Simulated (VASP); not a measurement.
# SnO2 in VASP: a series of runs, part 2 of 2

VASP 6.6.1.

## (4) Single point, PBE (atoms displaced along several vibrational modes)

Input file INCAR:

```
SYSTEM = SnO2
PREC = Accurate
ENCUT = 520
EDIFF = 1E-6
ISMEAR = 0
SIGMA = 0.05
LREAL = .False.
LASPH = .True.
NELM = 100
ALGO = Normal
ISIF = 2
LWAVE = .False.
LCHARG = .True.
GGA = PE
LELF = .True.
LVHAR = .True.
NBANDS = 35
```

Input file KPOINTS:

```
Automatic mesh
0
Gamma
  6 6 8
  0 0 0
```

Input file POSCAR:

```
SnO2
1.0
    4.8277932898      0.0000000000      0.0000000000
    0.0000000000      4.8278069739      0.0000000000
    0.0000000000      0.0000000000      3.2379014683
Sn O
2 4
Direct
    0.4940854925      0.4923786679      0.5000000000
    0.0059244324     -0.0076290438      0.0000000000
    0.2583372720      0.3595392047      0.0000000000
    0.8055552571      0.1970384603      0.5000000000
    0.2416259075      0.8595084987      0.5000000000
    0.6944079224      0.6970691663      0.0000000000
```

Potentials or basis: VASP PAW PBE potentials, release 64 (Sn_d, O).

Run with:

```console
$ cat potpaw_PBE.64/Sn_d/POTCAR potpaw_PBE.64/O/POTCAR > POTCAR
$ mpirun -np 1 vasp_std > vasp.out
```

OUTCAR:

```text
SYSTEM = SnO2
   PREC = Accurate
   ENCUT = 520
   EDIFF = 1E-6
   ISMEAR = 0
   LREAL = .False.
   LASPH = .True.
   NELM = 100
   ISIF = 2
   GGA = PE

 ion  position               nearest neighbor table
   1  0.494  0.492  0.500-   4 2.07   3 2.08   3 2.08   6 2.13   6 2.13   5 2.15   2 3.74   2 3.74
                             2 3.74   2 3.74
   2  0.006  0.992  0.000-   6 2.07   5 2.08   5 2.08   4 2.13   4 2.13   3 2.15   1 3.74   1 3.74
                             1 3.74   1 3.74
   3  0.258  0.360  0.000-   1 2.08   1 2.08   2 2.15
   4  0.806  0.197  0.500-   1 2.07   2 2.13   2 2.13
   5  0.242  0.860  0.500-   2 2.08   2 2.08   1 2.15
   6  0.694  0.697  0.000-   2 2.07   1 2.13   1 2.13

  LATTYP: Found a simple tetragonal cell.
 ALAT       =     4.8277932898
 C/A-ratio  =     0.6706793920

  Lattice vectors:

 A1 = (   4.8277932898,   0.0000000000,   0.0000000000)
 A2 = (   0.0000000000,   4.8278069739,   0.0000000000)
 A3 = (   0.0000000000,   0.0000000000,   3.2379014683)

Analysis of symmetry for initial positions (statically):
=====================================================================
 Subroutine PRICEL returns:
 Original cell was already a primitive cell.

 Routine SETGRP: Setting up the symmetry group for a
[... 182 lines left out ...]

 k-point     1 :       0.0000    0.0000    0.0000
  band No.  band energies     occupation
      1     -15.4301      2.00000
      2     -14.8358      2.00000
      3     -14.6648      2.00000
      4     -14.6224      2.00000
      5     -14.6159      2.00000
      6     -14.5749      2.00000
[... 901 lines left out ...]
     34      17.6018      0.00000
     35      18.3162      0.00000

 [... further k-points ...]

------------------------ aborting loop because EDIFF is reached ----------------------------------------

  FORCE on cell =-STRESS in cart. coord.  units (eV):
  Direction    XX          YY          ZZ          XY          YZ          ZX
  --------------------------------------------------------------------------------------
  -------------------------------------------------------------------------------------
  Total       -0.7452521     -0.7389995     -0.1800423     -0.0001475      0.0000000      0.0000000
  in kB      -15.8216437    -15.6889016     -3.8222848     -0.0031322      0.0000000      0.0000000
  external PRESSURE =     -11.7776100 kB  Pullay stress =       0.0000000 kB

 VOLUME and BASIS-vectors are now :
 -----------------------------------------------------------------------------
  energy-cutoff  :      520.00
  volume of cell :       75.47
      direct lattice vectors                 reciprocal lattice vectors
     4.827793290  0.000000000  0.000000000     0.207133972  0.000000000  0.000000000
     0.000000000  4.827806974  0.000000000     0.000000000  0.207133385  0.000000000
     0.000000000  0.000000000  3.237901468     0.000000000  0.000000000  0.308842011

 POSITION                                       TOTAL-FORCE (eV/Angst)
 -----------------------------------------------------------------------------------
      2.38534      2.37711      1.61895         0.301381      0.717732      0.000000
      0.02860      4.79098      0.00000        -0.302695      0.718628      0.000000
      1.24720      1.73579      0.00000         0.439045     -0.401593      0.000000
      3.88905      0.95126      1.61895        -0.152626     -0.316763      0.000000
      1.16652      4.14954      1.61895        -0.438351     -0.400783      0.000000
      3.35246      3.36532      0.00000         0.153247     -0.317221      0.000000
 -----------------------------------------------------------------------------------
    total drift:                               -0.000015      0.000097      0.000002

  FREE ENERGIE OF THE ION-ELECTRON SYSTEM (eV)
  ---------------------------------------------------
  free  energy   TOTEN  =       -37.0672065737 eV

  energy  without entropy=      -37.0672065737  energy(sigma->0) =      -37.06720657
```

stdout:

```text
POSCAR found type information on POSCAR SnO
 POSCAR found :  2 types and       6 ions
 scaLAPACK will be used
 LDA part: xc-table for (Slater+PW92), standard interpolation
 POSCAR, INCAR and KPOINTS ok, starting setup
 FFT: planning ... GRIDC
 FFT: planning ... GRID_SOFT
 FFT: planning ... GRID
 WAVECAR not read
 entering main loop
```

It took 2.2 min on 1 thread of Intel Xeon Platinum 8124M at 3.00GHz (Skylake/Cascade Lake), shared host; peak memory 0.32 GiB.

Results:

```
Free energy            : -37.0672 eV
Pressure               : -1.2 GPa
Largest force          : 0.780 eV/Å
Band gap on the k mesh : 0.86 eV
```

Forces in eV/Å, atoms in the order of the input:
```
Sn   0.301  0.718  0.000
Sn  -0.303  0.719  0.000
O    0.439 -0.402  0.000
O   -0.153 -0.317  0.000
O   -0.438 -0.401  0.000
O    0.153 -0.317  0.000
```

Stress tensor (GPa, compression positive):
```
-1.58  0.00  0.00
 0.00 -1.57  0.00
 0.00  0.00 -0.38
```

Levels at points of the mesh, in eV from the valence-band top:
```
           k point  band 22  band 23  band 24  band 25  band 26  band 27  band 28  band 29  band 30  band 31
(0.00, 0.00, 0.00)    -1.10    -1.02    -0.59    -0.53     0.00     0.86     5.20     6.19     6.72     9.83
(0.50, 0.00, 0.00)    -1.55    -1.19    -0.86    -0.35    -0.33     3.62     3.85     6.43     6.62     9.63
(0.00, 0.50, 0.00)    -1.95    -0.99    -0.99    -0.48    -0.48     3.97     3.97     7.28     7.28    10.00
(0.50, 0.50, 0.00)    -1.76    -1.15    -1.15    -0.65    -0.65     4.23     4.23     7.16     7.16    10.31
(0.00, 0.00, 0.50)    -2.42    -1.41    -1.41    -0.92    -0.92     5.41     5.41     8.93     8.94     9.94
(0.50, 0.00, 0.50)    -1.77    -0.82    -0.82    -0.59    -0.59     5.63     5.63     7.72     7.72    10.10
(0.00, 0.50, 0.50)    -1.29    -1.04    -1.04    -0.48    -0.48     5.53     5.53     7.52     7.52    10.52
(0.50, 0.50, 0.50)    -2.14    -0.86    -0.86    -0.49    -0.49     4.34     4.34     8.43     8.43    10.26
```

Caveat: the cell differs from its parent crystal (atoms displaced along several vibrational modes); spin-orbit coupling is left out, which moves the levels of the heavy elements.

## (5) Single point, PBE (atoms displaced along several vibrational modes)

Input file INCAR:

```
  PREC = Accurate
  ENCUT = 520
  EDIFF = 1E-6
  ISMEAR = 0
  SIGMA = 0.05
  LREAL = False
  LASPH = True
  NELM = 80
  ALGO = Normal
  ISIF = 2
  LWAVE = False
  LCHARG = False
  GGA = PE
  NBANDS = 35
```

Input file KPOINTS:

```
regular mesh
0
Gamma
  6 6 8
```

Input file POSCAR:

```
SnO2
1.0
    4.8277932898      0.0000000000      0.0000000000
    0.0000000000      4.8278069739      0.0000000000
    0.0000000000      0.0000000000      3.2379014683
Sn O
2 4
Direct
    0.4940854925      0.4923786679      0.5000000000
    0.0059244324     -0.0076290438      0.0000000000
    0.3075528052      0.3103298357      0.0000000000
    0.8547707903      0.2462478293      0.5000000000
    0.1924103743      0.8102991297      0.5000000000
    0.6451923892      0.7462785353      0.0000000000
```

Run with:

```console
$ cat potpaw_PBE.64/Sn_d/POTCAR potpaw_PBE.64/O/POTCAR > POTCAR
$ mpirun -np 1 vasp_std > vasp.out
```

It took 2.4 min on 1 thread of Intel Xeon Platinum 8124M at 3.00GHz (Skylake/Cascade Lake), shared host; peak memory 0.32 GiB.

The run converged. Its results:

```yaml
Free_energy: -36.9875 eV
Pressure: -0.5 GPa
Largest_force: 1.183 eV/Å
Band_gap_on_the_k_mesh: 0.95 eV (least direct gap 1.00 eV)
```

Forces on the atoms (eV/Å):
```
Sn   0.830  0.842  0.000
Sn  -0.832  0.842  0.000
O    0.284 -0.284  0.000
O   -0.689 -0.557  0.000
O   -0.284 -0.284  0.000
O    0.689 -0.558  0.000
```

Stress tensor (GPa, compression positive):
```
 0.07  0.00  0.00
 0.00 -2.83  0.00
 0.00  0.00  1.19
```

Levels at points of the mesh, in eV from the valence-band top:
```csv
k point,band 23,band 24,band 25,band 26,band 27,band 28,band 29,band 30
"(0.00, 0.00, 0.00)",-0.86,-0.66,-0.38,-0.05,0.95,5.06,6.36,6.80
"(0.50, 0.00, 0.00)",-1.24,-0.70,-0.59,-0.51,4.01,4.12,7.19,7.43
"(0.00, 0.50, 0.00)",-0.89,-0.89,-0.18,-0.18,3.74,3.74,6.54,6.54
"(0.50, 0.50, 0.00)",-1.04,-1.04,-0.65,-0.65,4.33,4.33,7.17,7.17
"(0.00, 0.00, 0.50)",-1.42,-1.42,-0.84,-0.84,5.49,5.49,9.06,9.06
"(0.50, 0.00, 0.50)",-0.88,-0.88,-0.44,-0.44,5.58,5.58,7.41,7.41
"(0.00, 0.50, 0.50)",-0.93,-0.93,-0.50,-0.50,5.73,5.73,7.92,7.92
"(0.50, 0.50, 0.50)",-0.81,-0.81,-0.46,-0.46,4.33,4.33,8.54,8.54
```

Caveat: the cell differs from its parent crystal (atoms displaced along several vibrational modes); spin-orbit coupling is left out, which moves the levels of the heavy elements; forces of over 1 eV/Å act on the atoms, so gaps and moduli don't describe the material at rest. A k mesh can miss the band edges.

## (6) Single point, PBE (atoms displaced along several vibrational modes)

Input file INCAR:

```
SYSTEM = SnO2
PREC     = Accurate       ! precision mode
ENCUT    = 520            ! plane-wave cutoff, eV
EDIFF    = 1E-6           ! SCF threshold, eV
ISMEAR   = 0              ! smearing method
SIGMA    = 0.05           ! smearing width, eV
LREAL    = .FALSE.        ! projectors in reciprocal space
LASPH    = .TRUE.         ! aspherical terms in the spheres
NELM     = 100            ! most SCF steps
ALGO     = Normal         ! electronic algorithm
ISIF     = 2              ! what is computed and relaxed
LWAVE    = .FALSE.        ! write WAVECAR
LCHARG   = .TRUE.         ! write CHGCAR
GGA      = PE             ! functional
LELF     = .TRUE.         ! ELF
LVHAR    = .TRUE.       
NBANDS   = 35             ! bands
```

Input file KPOINTS:

```
regular mesh
0
G
  6 6 8
  0 0 0
```

Input file POSCAR:

```
SnO2
1.0
    4.8277932898      0.0000000000      0.0000000000
    0.0000000000      4.8278069739      0.0000000000
    0.0000000000      0.0000000000      3.2379014683
Sn O
2 4
Direct
    0.4960558874      0.4949176847      0.5000000000
    0.0039507310     -0.0050874579      0.0000000000
    0.3277280649      0.2885980653      0.0000000000
    0.8592155639      0.2491309730      0.5000000000
    0.1722473812      0.7885775889      0.5000000000
    0.6407598822      0.7491514495      0.0000000000
```

Potentials or basis: VASP PAW PBE potentials, release 64 (Sn_d, O).

Run with:

```console
$ cat potpaw_PBE.64/Sn_d/POTCAR potpaw_PBE.64/O/POTCAR > POTCAR
$ mpirun -np 1 vasp_std > vasp.out
```

Run time: 2.2 min. Hardware: 1 thread of Intel Xeon Platinum 8124M at 3.00GHz (Skylake/Cascade Lake), shared host; peak memory 0.32 GiB.

The run converged. Its results:

```
Free energy            : -37.0569 eV
Pressure               : -1.7 GPa
Largest force          : 0.855 eV/Å
Band gap on the k mesh : 1.04 eV (least direct gap 1.17 eV)
```

Forces on the atoms (eV/Å):
```
Sn   0.601  0.608  0.000
Sn  -0.602  0.608  0.000
O    0.193 -0.013  0.000
O   -0.551 -0.595  0.000
O   -0.193 -0.013  0.000
O    0.551 -0.595  0.000
```

Stress tensor (GPa, compression positive):
```
-0.69  0.00  0.00
 0.00 -3.49  0.00
 0.00  0.00 -0.82
```

Levels at points of the mesh, in eV from the valence-band top:
```csv
k point,band 22,band 23,band 24,band 25,band 26,band 27,band 28,band 29,band 30,band 31
"(0.00, 0.00, 0.00)",-0.97,-0.78,-0.51,-0.24,-0.13,1.04,5.34,6.49,6.62,10.32
"(0.50, 0.00, 0.00)",-1.66,-1.08,-0.69,-0.51,-0.43,4.07,4.19,7.43,7.63,9.74
"(0.00, 0.50, 0.00)",-1.43,-0.85,-0.84,-0.06,-0.06,3.70,3.70,6.48,6.48,10.52
"(0.50, 0.50, 0.00)",-1.69,-1.00,-1.00,-0.49,-0.49,4.41,4.41,7.18,7.18,10.42
"(0.00, 0.00, 0.50)",-2.36,-1.32,-1.32,-0.66,-0.66,5.50,5.50,9.20,9.20,10.17
"(0.50, 0.00, 0.50)",-1.08,-0.89,-0.89,-0.33,-0.33,5.58,5.58,7.35,7.36,10.53
"(0.00, 0.50, 0.50)",-1.65,-0.82,-0.82,-0.48,-0.48,5.80,5.80,7.95,7.95,10.19
"(0.50, 0.50, 0.50)",-2.06,-0.72,-0.72,-0.36,-0.36,4.39,4.39,8.73,8.73,10.42
```

Caveat: the cell differs from its parent crystal (atoms displaced along several vibrational modes); spin-orbit coupling is left out, which moves the levels of the heavy elements. A k mesh can miss the band edges.

## (7) The runs side by side

| cell | gap on the mesh (eV) | pressure (GPa) | largest force (eV/Å) |
| --- | --- | --- | --- |
| as given, atomic positions A | 0.95 | -2.5 | 0.77 |
| as given, atomic positions B | 0.82 | 0.1 | 1.08 |
| as given, atomic positions C | 0.86 | -1.2 | 0.78 |
| as given, atomic positions D | 0.95 | -0.5 | 1.18 |
| as given, atomic positions E | 1.04 | -1.7 | 0.86 |

Alike in all rows: task single point; level PBE; potentials or basis VASP PAW PBE potentials, release 64 (Sn_d, O); no spin polarisation; k mesh 6 × 6 × 8; cutoff (eV) 520; smearing gaussian 0.05 eV.

Caveats: spin-orbit coupling is left out, which moves the levels of the heavy elements; forces of over 1 eV/Å act on the atoms, so gaps and moduli don't describe the material at rest (at least some runs).

Total energies depend on the potentials used, so only differences within one code and one set of settings carry meaning.
